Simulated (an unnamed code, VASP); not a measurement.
# Two plane-wave programs on RbCl

```
Rb Cl
1.0
     0.00000    3.27400    3.27400
     3.27400    0.00000    3.27400
     3.27400    3.27400    0.00000
Rb Cl
1 1
Cartesian
  0.0000 0.0000 0.0000
  3.2740 3.2740 3.2740
```

Alike in both runs: functional PBEsol; k mesh 6 × 6 × 6; occupations gaussian, width 0.02 eV; no spin polarisation.

The unnamed code relaxed the structure, and its values are those at the end. VASP's run is a single point on that final structure, the one shown.

|  | VASP | unnamed code |
| --- | --- | --- |
| version | VASP 6.6.1 | unnamed code |
| potentials or method | VASP PAW PBE potentials, release 64 (Rb_sv, Cl), cutoff 500 eV | scalar-relativistic, plane waves, PAW |
| valence electrons in the cell | 16 | 16 |

|  | VASP | unnamed code | unnamed code less VASP |
| --- | --- | --- | --- |
| gap on the k mesh at the Fermi level (eV) | 4.89 | 4.89 | +0.004 |
| least direct gap on the mesh (eV) | 4.89 | 4.89 | +0.004 |
| pressure (GPa) | 0.0 | 0.0 | -0.01 |

VASP's potentials were made for PBE, not for PBEsol.
